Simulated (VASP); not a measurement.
# BeAl15N15 (a cell with a defect) in VASP: single point with PBE

Aim: the single point of BeAl15N15 (a cell with a defect) with PBE.

All numbers are computed with VASP 6.6.1; they aren't measurements. Logs are shortened: lines on timing, memory, paths and dates and some standing lists are left out, and cuts for length are marked.

### 1 The cell of the first run

The cell holds a defect, 31 atoms: a = 6.260 Å, b = 6.260 Å, c = 10.035 Å, α = 90.00°, β = 90.00°, γ = 120.00°.

### 2 Single point, PBE

File INCAR:

```
PREC = Accurate
ENCUT = 520
EDIFF = 1E-6
ISMEAR = -1
SIGMA = 0.01
LREAL = Auto
LASPH = T
NELM = 120
ALGO = Normal
ISIF = 2
LWAVE = F
LCHARG = F
GGA = PE
NELECT = 120.0
NBANDS = 82
GGA_COMPAT = F
```

File KPOINTS:

```
Automatic mesh
0
Gamma
  1 1 1
  0.25 0.25 0.25
```

File POSCAR:

```
BeAl15N15
1.0
    6.2595139100      0.0000000600      0.0000000000
   -3.1297570100      5.4208980300      0.0000000000
    0.0000000000      0.0000000000     10.0348065900
Al Be N
15 1 15
Direct
    0.3338830500      0.1669355864      0.2515837780
    0.3531611784      0.1464828996      0.7553436730
    0.1660572912      0.3336357273      1.0027127175
    0.3338728487      0.6660506143      0.2526502031
    0.1647088127      0.8325524303      0.4914912548
    0.3545406507      0.7086001947      0.7535645730
    0.1611022201      0.8306617299      1.0034644061
    0.8345627908      0.1667560964      0.2523838316
    0.6674706860      0.3355642570      0.4915874898
    0.7915956780      0.1457602270      0.7533961274
    0.6693879113      0.3387257664      1.0033382982
    0.8335240760      0.6665659833      0.2501315896
    0.6664860931      0.8334392623      0.4917001015
    0.8328091024      0.6670802607      0.7521915997
    0.6688909207      0.8315964904      1.0034076769
    0.1687635594      0.3321965283      0.4519688772
    0.1683052320      0.3321863455      0.1892229211
    0.3298728946      0.1691421759      0.9361231762
    0.3260090226      0.1744428948      0.4433298549
    0.3238254106      0.6534773379      0.4444684713
    0.1699538326      0.8324833011      0.1902014980
    0.3304331494      0.6649992208      0.9347211821
    0.1632301940      0.8307694388      0.6867387906
    0.8469260298      0.1764838464      0.4447033065
    0.6678361154      0.3305332805      0.1899281421
    0.8348558463      0.1697960160      0.9345657264
    0.6686628071      0.3365403784      0.6867694676
    0.8316476256      0.6684411730      0.4389656807
    0.6676522187      0.8327475942      0.1899100291
    0.8319099738      0.6681380076      0.9388497014
    0.6687176306      0.8312230741      0.6868374797
```

Potentials or basis: VASP PAW PBE potentials, release 64 (Al, Be, N).

Started as:

```bash
> cat potpaw_PBE.64/Al/POTCAR potpaw_PBE.64/Be/POTCAR potpaw_PBE.64/N/POTCAR > POTCAR
> mpirun -np 1 vasp_std > vasp.out
```

OUTCAR:

```text
PREC = Accurate
   ENCUT = 520
   EDIFF = 1E-6
   ISMEAR = -1
   LREAL = Auto
   LASPH = T
   NELM = 120
   ISIF = 2
   GGA = PE
   NELECT = 120.0

 ion  position               nearest neighbor table
   1  0.334  0.167  0.252-  17 1.90  25 1.91  21 1.91  19 1.93  16 2.69   9 3.01   5 3.01  11 3.08
                             7 3.09   3 3.09   4 3.12   8 3.12  12 3.13  12 3.13   8 3.13   4 3.14
   2  0.353  0.146  0.755-  18 1.83  27 1.85  23 1.86   6 2.75  10 2.75   7 3.03  11 3.03  14 3.14
                            14 3.14   5 3.15   9 3.15   3 3.21
   3  0.166  0.334  0.003-  17 1.87  18 1.90  26 1.92  22 1.92   8 3.08   1 3.09   4 3.09  11 3.12
                             7 3.13  15 3.13  15 3.13   7 3.13  11 3.13   2 3.21  10 3.22   6 3.22
   4  0.334  0.666  0.253-  21 1.90  29 1.92  17 1.92  20 1.93  16 2.70  13 3.00   5 3.01   3 3.09
                            15 3.09   7 3.10   1 3.12   8 3.13  12 3.13  12 3.13   8 3.13   1 3.14
   5  0.165  0.833  0.491-  28 1.88  20 1.89  19 1.92  23 1.96   4 3.01   1 3.01  12 3.01   9 3.11
                            13 3.12  13 3.14   6 3.14   9 3.15   2 3.15  14 3.18
   6  0.355  0.709  0.754-  22 1.83  23 1.84  31 1.84  10 2.74   2 2.75  15 3.04   7 3.04  13 3.13
                            14 3.13   5 3.14  14 3.14   3 3.22
   7  0.161  0.831  0.003-  21 1.87  30 1.90  22 1.94  18 1.96   2 3.03   6 3.04  12 3.05  11 3.08
                            15 3.08   1 3.09  14 3.09   4 3.10   3 3.13   3 3.13  15 3.18  11 3.18
   8  0.835  0.167  0.252-  25 1.90  29 1.92  17 1.92  24 1.93  16 2.70  13 3.01   9 3.01   3 3.08
                            15 3.09  11 3.10   1 3.12   4 3.13  12 3.13  12 3.13   4 3.13   1 3.13
   9  0.667  0.336  0.492-  28 1.88  24 1.90  19 1.91  27 1.96   1 3.01   8 3.01  12 3.02   5 3.11
                            13 3.12  10 3.14  13 3.14   5 3.15   2 3.15  14 3.17
  10  0.792  0.146  0.753-  26 1.83  27 1.84  31 1.84   6 2.74   2 2.75  15 3.04  11 3.04  13 3.13
                            14 3.13   9 3.14  14 3.14   3 3.22
  11  0.669  0.339  0.003-  25 1.87  30 1.90  26 1.94  18 1.96   2 3.03  10 3.04  12 3.05   7 3.08
                             1 3.08  14 3.09  15 3.09   8 3.10   3 3.12   3 3.13  15 3.17   7 3.18
  12  0.834  0.667  0.250-  28 1.90  29 1.90  25 1.92  21 1.92   5 3.01   9 3.02  13 3.03   7 3.05
                            11 3.05  15 3.05   4 3.13   1 3.13   8 3.13   8 3.13   1 3.13   4 3.13
  13  0.666  0.833  0.492-  28 1.87  20 1.92  24 1.92  31 1.96   4 3.00   8 3.01  12 3.03   9 3.12
                             5 3.12  10 3.13   6 3.13   5 3.14   9 3.14  14 3.18
  14  0.833  0.667  0.752-  30 1.87  31 1.90  23 1.91  27 1.91  11 3.09  15 3.09   7 3.09   6 3.13
                            10 3.13   2 3.14   2 3.14  10 3.14   6 3.14   9 3.17   5 3.18  13 3.18
  15  0.669  0.832  0.003-  29 1.87  30 1.88  26 1.96  22 1.96   6 3.04  10 3.04  12 3.05   7 3.08
                            14 3.09  11 3.09   8 3.09   4 3.09   3 3.13   3 3.13  11 3.17   7 3.18
  16  0.169  0.332  0.452-  19 1.71  20 1.74  24 1.75   1 2.69   4 2.70   8 2.70
  17  0.168  0.332  0.189-   3 1.87   1 1.90   8 1.92   4 1.92
  18  0.330  0.169  0.936-   2 1.83   3 1.90   7 1.96  11 1.96
  19  0.326  0.174  0.443-  16 1.71   9 1.91   5 1.92   1 1.93
  20  0.324  0.653  0.444-  16 1.74   5 1.89  13 1.92   4 1.93
  21  0.170  0.832  0.190-   7 1.87   4 1.90   1 1.91  12 1.92
  22  0.330  0.665  0.935-   6 1.83   3 1.92   7 1.94  15 1.96
  23  0.163  0.831  0.687-   6 1.84   2 1.86  14 1.91   5 1.96
  24  0.847  0.176  0.445-  16 1.75   9 1.90  13 1.92   8 1.93
  25  0.668  0.331  0.190-  11 1.87   8 1.90   1 1.91  12 1.92
  26  0.835  0.170  0.935-  10 1.83   3 1.92  11 1.94  15 1.96
  27  0.669  0.337  0.687-  10 1.84   2 1.85  14 1.91   9 1.96
  28  0.832  0.668  0.439-  13 1.87   9 1.88   5 1.88  12 1.90
  29  0.668  0.833  0.190-  15 1.87  12 1.90   4 1.92   8 1.92
  30  0.832  0.668  0.939-  14 1.87  15 1.88   7 1.90  11 1.90
  31  0.669  0.831  0.687-   6 1.84  10 1.84  14 1.90  13 1.96

  LATTYP: Found a hexagonal cell.
 ALAT       =     6.2595139100
 C/A-ratio  =     1.6031287308

  Lattice vectors:

 A1 = (   6.2595139100,   0.0000000600,   0.0000000000)
 A2 = (  -3.1297570100,   5.4208980300,   0.0000000000)
 A3 = (   0.0000000000,   0.0000000000,  10.0348065900)

Analysis of symmetry for initial positions (statically):
=====================================================================
 Subroutine PRICEL returns:
 Original cell was already a primitive cell.

 Routine SETGRP: Setting up the symmetry group for a
 hexagonal supercell.

 Subroutine GETGRP returns: Found  1 space group operations
 (whereof  1 operations were pure point group operations)
 out of a pool of 24 trial point group operations.

The static configuration has the point symmetry C_1 .

Analysis of symmetry for dynamics (positions and initial velocities):
=====================================================================
 Subroutine PRICEL returns:
 Original cell was already a primitive cell.

 Routine SETGRP: Setting up the symmetry group for a
 hexagonal supercell.

 Subroutine GETGRP returns: Found  1 space group operations
 (whereof  1 operations were pure point group operations)
 out of a pool of 24 trial point group operations.

The dynamic configuration has the point symmetry C_1 .

 Subroutine INISYM returns: Found  1 space group operations
 (whereof  1 operations are pure point group operations),
 and found     1 'primitive' translations

[... 50 lines left out ...]
                 2           2
                 3           3
                 4           4
                 5           5
                 6           6
[... 23 lines left out ...]
                30          30
                31          31

----------------------------------------------------------------------------------------

 KPOINTS: Automatic mesh

Automatic generation of k-mesh.
 Grid dimensions read from file:
 generate k-points for:    1    1    1

 Generating k-lattice:

  Cartesian coordinates                     Fractional coordinates (reciprocal lattice)
     0.159756813  0.092235641  0.000000000     1.000000000  0.000000000  0.000000000
    -0.000000002  0.184471279  0.000000000     0.000000000  1.000000000  0.000000000
     0.000000000  0.000000000  0.099653141     0.000000000  0.000000000  1.000000000

  Length of vectors
     0.184471279  0.184471279  0.099653141

  Shift w.r.t. Gamma in fractional coordinates (k-lattice)
     0.250000000  0.250000000  0.250000000

 Subroutine IBZKPT returns following result:
 ===========================================

 Found      6 irreducible k-points:

 Following reciprocal coordinates:
            Coordinates               Weight
  0.250000  0.250000  0.250000      2.000000
 -0.250000  0.500000  0.250000      2.000000
  0.500000  0.250000  0.250000      2.000000
 -0.250000 -0.250000  0.250000      2.000000
  0.250000  0.500000  0.250000      2.000000
  0.500000 -0.250000  0.250000      2.000000
   k-points           NKPTS =      6   k-points in BZ     NKDIM =      6   number of bands    NBANDS=     82
   number of dos      NEDOS =    301   number of ions     NIONS =     31
   total plane-waves  NPLWV = 184320
   dimension x,y,z NGX =    48 NGY =   48 NGZ =   80
   dimension x,y,z NGXF=    96 NGYF=   96 NGZF=  160
   ions per type =              15   1  15
   NGX,Y,Z   is equivalent  to a cutoff of  12.75, 12.75, 13.25 a.u.
   NGXF,Y,Z  is equivalent  to a cutoff of  25.50, 25.50, 26.51 a.u.
 SYSTEM =  unknown system
   PREC   = accura    normal or accurate (medium, high low for compatibility)
   ISTART =      0    job   : 0-new  1-cont  2-samecut
   ICHARG =      2    charge: 1-file 2-atom 10-const
   ISPIN  =      1    spin polarized calculation?
   LNONCOLLINEAR =      F non collinear calculations
   LSORBIT =      F    spin-orbit coupling
   LASPH  =      T    aspherical Exc in radial PAW
   ENCUT  =  520.0 eV  38.22 Ry    6.18 a.u.  11.64 11.64 18.66*2*pi/ulx,y,z
   NELM   =    120;   NELMIN=  2; NELMDL= -5     # of ELM steps
   EDIFF  = 0.1E-05   stopping-criterion for ELM
   LREAL  =      T    real-space projection
   EDIFFG = 0.1E-04   stopping-criterion for IOM
   NSW    =      0    number of steps for IOM
   IBRION =     -1    ionic relax: 0-MD 1-quasi-New 2-CG
   NFREE  =      0    steps in history (QN), initial steepest desc. (CG)
   ISIF   =      2    stress and relaxation
   ISYM   =      2    0-nonsym 1-usesym 2-fastsym
   POTIM  = 0.5000    time-step for ionic-motion
   TEBEG  =    0.0;   TEEND  =   0.0 temperature during run
   PSTRESS=    0.0 pullay stress
   NELECT =     120.0000    total number of electrons
   NUPDOWN=      -1.0000    fix difference up-down
   EMIN   =  10.00;   EMAX   =-10.00  energy-range for DOS
   EFERMI =   0.00;   METHOD = LEGACY
   ISMEAR =    -1;   SIGMA  =   0.01  broadening in eV -4-tet -1-fermi 0-gaus
   EFERMI_NEDOS =   21; number of points for ismear=-14 and -15
   IALGO  =     38    algorithm
   IMIX   =      4    mixing-type and parameters
     AMIX     =   0.40;   BMIX     =  1.00
     AMIX_MAG =   1.60;   BMIX_MAG =  1.00
  volume/ion in A,a.u.               =      10.98        74.12
  Fermi-wavevector in a.u.,A,eV,Ry     =   1.156365  2.185213 18.193440  1.337180
  Thomas-Fermi vector in A             =   2.292986
   LORBIT       =      0    0 simple, 1 ext, 2 COOP (PROOUT), +10 PAW based schemes
   GGA     = PE    functional components
[... 5 lines left out ...]
 non-spin polarized calculation
  energy-cutoff  :      520.00
  volume of cell :      340.50
 maximum number of plane-waves:      9148
 NGX is ok and might be reduce to    48
   NGX = 23   NGY = 23   NGZ = 37

 number of electron     120.0000000 magnetization

 Free energy of the ion-electron system (eV)
  ---------------------------------------------------
  ext. energy  EPLUGINS =         0.00000000
  ---------------------------------------------------
  free energy    TOTEN  =      -240.23479865 eV

  energy without entropy =     -240.23479865  energy(sigma->0) =     -240.23479865

 E-fermi :   5.5906     XC(G=0): -10.5203

 val. band max:        5.3009476699   @ k =   0.5000  -0.2500   0.2500
 cond. band min:       6.7546546173   @ k =   0.5000   0.2500   0.2500
 fundamental gap:      1.4537069474
 Fermi energy:         5.5905836153

 k-point     1 :       0.2500    0.2500    0.2500
  band No.  band energies     occupation
      1      -9.2364      2.00000
      2      -8.7337      2.00000
      3      -8.5608      2.00000
      4      -8.3089      2.00000
      5      -8.0013      2.00000
      6      -7.9681      2.00000
[... 439 lines left out ...]
     71      12.2919      0.00000
     72      12.4635      0.00000
 [bands above 72 left out]

------------------------ aborting loop because EDIFF is reached ----------------------------------------

  FORCE on cell =-STRESS in cart. coord.  units (eV):
  Direction    XX          YY          ZZ          XY          YZ          ZX
  --------------------------------------------------------------------------------------
  -------------------------------------------------------------------------------------
  Total      -21.3175915    -23.1159818    -17.4340297     -1.5263077     -0.0232134     -0.0423323
  in kB     -100.3062197   -108.7682324    -82.0327949     -7.1817753     -0.1092266     -0.1991874
  external PRESSURE =     -97.0357490 kB  Pullay stress =       0.0000000 kB

 VOLUME and BASIS-vectors are now :
 -----------------------------------------------------------------------------
  energy-cutoff  :      520.00
  volume of cell :      340.50
      direct lattice vectors                 reciprocal lattice vectors
     6.259513910  0.000000060  0.000000000     0.159756813  0.092235641  0.000000000
    -3.129757010  5.420898030  0.000000000    -0.000000002  0.184471279  0.000000000
     0.000000000  0.000000000 10.034806590     0.000000000  0.000000000  0.099653141

 POSITION                                       TOTAL-FORCE (eV/Angst)
 -----------------------------------------------------------------------------------
      1.56748      0.90494      2.52459         0.109739     -0.096349      0.004574
      1.75216      0.79407      7.57973         0.114608     -0.078514     -0.122176
     -0.00476      1.80861      0.02722        -0.117661      0.094698     -0.000660
      0.00531      3.61059      2.53530         0.081366     -0.081540     -0.041600
     -1.57469      4.51318      4.93202        -0.155196      0.097234      0.023681
      0.00151      3.84125      7.56187        -0.029208     -0.064759      0.077558
[... 23 lines left out ...]
      3.11624      3.62191      9.42118         0.140884     -0.090884     -0.008456
      1.58432      4.50598      6.89228        -0.036570      0.031374     -0.071850
 -----------------------------------------------------------------------------------
    total drift:                                0.007368     -0.000601      0.010985

  FREE ENERGIE OF THE ION-ELECTRON SYSTEM (eV)
  ---------------------------------------------------
  free  energy   TOTEN  =      -240.2347986547 eV

  energy  without entropy=     -240.2347986547  energy(sigma->0) =     -240.23479865
```

Wall time 7.3 min (1 thread of Intel Xeon (Emerald Rapids), shared host); peak memory 0.48 GiB.

What came out:

```yaml
Free_energy: -240.2348 eV
Largest_force: 0.321 eV/Å
```

Forces in eV/Å, atoms in the order of the input:
```
Al   0.110 -0.096  0.005
Al   0.115 -0.079 -0.122
Al  -0.118  0.095 -0.001
Al   0.081 -0.082 -0.042
Al  -0.155  0.097  0.024
Al  -0.029 -0.065  0.078
Al  -0.066  0.013  0.023
Al   0.108 -0.045  0.030
Al  -0.125  0.069  0.021
Al   0.036  0.041  0.056
Al  -0.098  0.067  0.003
Al   0.156 -0.066  0.005
Al  -0.100  0.088 -0.010
Al   0.120 -0.072 -0.004
Al  -0.109  0.035 -0.023
Be  -0.265  0.121  0.008
N   -0.164  0.096 -0.001
N    0.159 -0.047 -0.088
N    0.160 -0.104  0.084
N    0.316 -0.046 -0.035
N   -0.194  0.097 -0.033
N    0.137 -0.078  0.049
N   -0.135  0.177  0.011
N    0.189 -0.241 -0.070
N   -0.158  0.105 -0.006
N    0.157 -0.093  0.057
N   -0.210  0.045  0.021
N    0.172 -0.095  0.001
N   -0.193  0.120  0.040
N    0.141 -0.091 -0.008
N   -0.037  0.031 -0.072
```

Caveat: the k points lie up to 0.58 Å⁻¹ apart; the cell carries a net charge on a neutralising background, which shifts energy and pressure; the cell is charged against a uniform background, so pressure and absolute levels hang on convention.
